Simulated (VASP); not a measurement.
# MoS2 (R3m) in VASP: notebook, part 2 of 2

VASP 6.6.1. Earlier steps stand in the parts before.

### Step 3. Single point, PBE

INCAR

```
SYSTEM = MoS2
ALGO     = Normal         ! electronic algorithm
EDIFF    = 1E-7           ! SCF threshold, eV
ENCUT    = 520            ! plane-wave cutoff, eV
GGA      = PE             ! functional
ISIF     = 2              ! what is computed and relaxed
ISMEAR   = 0              ! smearing method
LASPH    = .True.         ! aspherical terms in the spheres
LCHARG   = .False.        ! write CHGCAR
LREAL    = .False.        ! projectors in reciprocal space
LWAVE    = .False.        ! write WAVECAR
NBANDS   = 20             ! bands
NELM     = 60             ! most SCF steps
PREC     = Accurate       ! precision mode
SIGMA    = 0.01           ! smearing width, eV
```

KPOINTS

```
k-points
0
Gamma
  10 10 10
  0 0 0
```

POSCAR

```
MoS2
1.0
    1.5814998900      0.9130793900      6.1233282100
   -1.5814998900      0.9130793900      6.1233282100
    0.0000000000     -1.8261587800      6.1233282100
Mo S
1 2
Direct
    0.0000000000      0.0000000000      0.0000000000
    0.7484000000      0.7484000000      0.7484000000
    0.5849000000      0.5849000000      0.5849000000
```

Potentials or basis: VASP PAW PBE potentials, release 64 (Mo_sv, S).

The run is started by

```bash
$ cat potpaw_PBE.64/Mo_sv/POTCAR potpaw_PBE.64/S/POTCAR > POTCAR
$ mpirun -np 1 vasp_std > vasp.out
```

OUTCAR:

```text
SYSTEM = MoS2
   EDIFF = 1E-7
   ENCUT = 520
   GGA = PE
   ISIF = 2
   ISMEAR = 0
   LASPH = .True.
   LREAL = .False.
   NELM = 60
   PREC = Accurate

 ion  position               nearest neighbor table
   1  0.000  0.000  0.000-   2 2.36   2 2.36   2 2.36   3 2.36   3 2.36   3 2.36
   2  0.748  0.748  0.748-   1 2.36   1 2.36   1 2.36
   3  0.585  0.585  0.585-   1 2.36   1 2.36   1 2.36

  LATTYP: Found a trigonal (rhomboedric) cell.
 ALAT       =     6.3898360106
 COS(alpha) =     0.8774851015

  Lattice vectors:

 A1 = (   1.5814998900,   0.9130793900,   6.1233282100)
 A2 = (  -1.5814998900,   0.9130793900,   6.1233282100)
 A3 = (   0.0000000000,  -1.8261587800,   6.1233282100)

Analysis of symmetry for initial positions (statically):
=====================================================================
 Subroutine PRICEL returns:
 Original cell was already a primitive cell.

 Routine SETGRP: Setting up the symmetry group for a
 trigonal (rhombohedral) supercell.

 Subroutine GETGRP returns: Found  6 space group operations
 (whereof  6 operations were pure point group operations)
 out of a pool of 12 trial point group operations.

The static configuration has the point symmetry C_3v.

Analysis of symmetry for dynamics (positions and initial velocities):
=====================================================================
 Subroutine PRICEL returns:
 Original cell was already a primitive cell.

 Routine SETGRP: Setting up the symmetry group for a
 trigonal (rhombohedral) supercell.

 Subroutine GETGRP returns: Found  6 space group operations
 (whereof  6 operations were pure point group operations)
 out of a pool of 12 trial point group operations.

The dynamic configuration has the point symmetry C_3v.

 Subroutine INISYM returns: Found  6 space group operations
 (whereof  6 operations are pure point group operations),
[... 113 lines left out ...]
   ISMEAR =     0;   SIGMA  =   0.01  broadening in eV -4-tet -1-fermi 0-gaus
   EFERMI_NEDOS =   21; number of points for ismear=-14 and -15
   IALGO  =     38    algorithm
   IMIX   =      4    mixing-type and parameters
     AMIX     =   0.40;   BMIX     =  1.00
     AMIX_MAG =   1.60;   BMIX_MAG =  1.00
  volume/ion in A,a.u.               =      17.68       119.34
  Fermi-wavevector in a.u.,A,eV,Ry     =   1.290705  2.439079 22.666222  1.665920
  Thomas-Fermi vector in A             =   2.422520
   LORBIT       =      0    0 simple, 1 ext, 2 COOP (PROOUT), +10 PAW based schemes
   GGA     = PE    functional components
   LHFCALC =     F    Hartree Fock is set to
   AEXX    =    0.0000 exact exchange contribution
   IVDW    =     0    specifies the selected vdW correction
   LEPSILON=     F    determine dielectric tensor
   LRPA    =     F    only Hartree local field effects (RPA)
 non-spin polarized calculation
 Gauss-broadening in eV      SIGMA  =   0.01
  energy-cutoff  :      520.00
  volume of cell :       53.05
 maximum number of plane-waves:      1447
   NGX = 23   NGY = 23   NGZ = 23

 number of electron      26.0000001 magnetization

 Free energy of the ion-electron system (eV)
  ---------------------------------------------------
  ext. energy  EPLUGINS =         0.00000000
  ---------------------------------------------------
  free energy    TOTEN  =       -21.72307037 eV

  energy without entropy =      -21.72307037  energy(sigma->0) =      -21.72307037

 E-fermi :   7.8662     XC(G=0): -10.7967

 val. band max:        7.8161243082   @ k =   0.5000   0.5000   0.5000
 cond. band min:       8.6312831574   @ k =  -0.3000   0.3000   0.0000
 fundamental gap:      0.8151588492
 Fermi energy:         7.8661548228

 k-point     1 :       0.0000    0.0000    0.0000
  band No.  band energies     occupation
      1     -53.8755      2.00000
      2     -28.0510      2.00000
      3     -27.8374      2.00000
      4     -27.8374      2.00000
      5      -7.5421      2.00000
      6      -5.7064      2.00000
[... 541 lines left out ...]
     19      15.4719      0.00000
     20      16.3046      0.00000

 [... further k-points ...]

------------------------ aborting loop because EDIFF is reached ----------------------------------------

  FORCE on cell =-STRESS in cart. coord.  units (eV):
  Direction    XX          YY          ZZ          XY          YZ          ZX
  --------------------------------------------------------------------------------------
  -------------------------------------------------------------------------------------
  Total        2.2473647      2.2473647      4.5447435      0.0000000      0.0000000      0.0000000
  in kB       67.8684054     67.8684058    137.2471911      0.0000000      0.0000000      0.0000000
  external PRESSURE =      90.9946675 kB  Pullay stress =       0.0000000 kB

 VOLUME and BASIS-vectors are now :
 -----------------------------------------------------------------------------
  energy-cutoff  :      520.00
  volume of cell :       53.05
      direct lattice vectors                 reciprocal lattice vectors
     1.581499890  0.913079390  6.123328210     0.316155571  0.182532503  0.054436627
    -1.581499890  0.913079390  6.123328210    -0.316155571  0.182532503  0.054436627
     0.000000000 -1.826158780  6.123328210     0.000000000 -0.365065006  0.054436627

 POSITION                                       TOTAL-FORCE (eV/Angst)
 -----------------------------------------------------------------------------------
      0.00000      0.00000      0.00000         0.000000      0.000000     -0.002613
      0.00000      0.00000     13.74810         0.000000      0.000000      1.272760
      0.00000      0.00000     10.74460         0.000000      0.000000     -1.270147
 -----------------------------------------------------------------------------------
    total drift:                                0.000000     -0.000000     -0.000008

  FREE ENERGIE OF THE ION-ELECTRON SYSTEM (eV)
  ---------------------------------------------------
  free  energy   TOTEN  =       -21.7230703692 eV

  energy  without entropy=      -21.7230703692  energy(sigma->0) =      -21.72307037
```

Run time: 4 min. Hardware: 1 thread of Intel Xeon Platinum 8488C (Sapphire Rapids), shared host; peak memory 0.38 GiB.

Results:

```yaml
Free_energy: -21.7231 eV
Pressure: 9.1 GPa
Largest_force: 1.273 eV/Å
Band_gap_on_the_k_mesh: 0.82 eV (least direct gap 1.92 eV)
```

Forces in eV/Å, atoms in the order of the input:
```
Mo   0.000  0.000 -0.003
S    0.000  0.000  1.273
S    0.000  0.000 -1.270
```

Stress tensor (GPa, compression positive):
```
 6.79  0.00  0.00
 0.00  6.79  0.00
 0.00  0.00 13.72
```

Levels at points of the mesh, in eV from the valence-band top:
| k point | band 9 | band 10 | band 11 | band 12 | band 13 | band 14 | band 15 | band 16 | band 17 | band 18 |
| --- | --- | --- | --- | --- | --- | --- | --- | --- | --- | --- |
| (0.00, 0.00, 0.00) | -3.85 | -2.65 | -2.65 | -1.33 | -1.16 | 1.91 | 1.91 | 2.42 | 2.42 | 5.30 |
| (0.50, 0.00, 0.00) | -5.29 | -4.37 | -2.41 | -1.95 | -1.62 | 1.40 | 1.89 | 3.43 | 3.55 | 5.19 |
| (0.50, 0.50, 0.00) | -5.02 | -4.30 | -2.95 | -2.10 | -1.47 | 1.35 | 1.99 | 2.98 | 3.94 | 5.92 |
| (0.50, 0.50, 0.50) | -3.86 | -3.48 | -2.63 | -2.63 | 0.00 | 1.99 | 1.99 | 2.30 | 2.30 | 5.34 |

Caveat: the stress differs along the axes, from 7 to 14 GPa; forces of over 1 eV/Å act on the atoms, so gaps and moduli don't describe the material at rest. Expect the measured gap to be larger: semilocal functionals such as PBE lack the derivative discontinuity.
